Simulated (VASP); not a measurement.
Write the native input for VASP 6.6.1 that does the following.

```yaml
Task: electric field gradients
Functional: PBE
Potentials_or_basis: VASP PAW PBE potentials, release 64 (Si)
Cutoff: 520 eV
k_mesh: 18 × 18 × 18
Occupations: fermi-dirac, width 0.05 eV
Spin: no spin polarisation
Dipole_correction: no
Further_INCAR_settings: ALGO = Normal; EDIFF = 1e-08; NBANDS = 8
```

The structure of Si lies in POSCAR:

```
Si
1.0
   -1.5414949641      1.5414949641      1.5414949641
    1.5414949641     -1.5414949641      1.5414949641
    1.5414949641      1.5414949641     -1.5414949641
Si
1
Direct
    0.0000000000      0.0000000000      0.0000000000
```

These files were run (other wordings do the same):

INCAR

```
SYSTEM = Si
PREC     = Accurate       ! precision mode
ENCUT    = 520            ! plane-wave cutoff, eV
EDIFF    = 1E-8           ! SCF threshold, eV
ISMEAR   = -1             ! smearing method
SIGMA    = 0.05           ! smearing width, eV
LREAL    = .False.        ! projectors in reciprocal space
LASPH    = .True.         ! aspherical terms in the spheres
NELM     = 80             ! most SCF steps
ALGO     = Normal         ! electronic algorithm
ISIF     = 2              ! what is computed and relaxed
LWAVE    = .False.        ! write WAVECAR
LCHARG   = .False.        ! write CHGCAR
GGA      = PE             ! functional
LEFG     = .True.       
NBANDS   = 8              ! bands
```

KPOINTS

```
Automatic mesh
0
Gamma
  18 18 18
  0 0 0
```

Potentials or basis: VASP PAW PBE potentials, release 64 (Si).

Run with:

```bash
$ cat potpaw_PBE.64/Si/POTCAR > POTCAR
$ mpirun -np 1 vasp_std > vasp.out
```

Results of the run:

The pressure is 0.0 GPa and the band gap on the k mesh is zero (band 2 reaches 21.25 eV, above the bottom of band 3 at 5.81 eV).

Caveat: without QUAD_EFG the Cq values of the log hold for a quadrupole moment of 1 mb, not for the nuclei.

Wall time 28 s on 1 thread of Intel Xeon 6975P-C (shared host), peak memory 0.13 GiB.
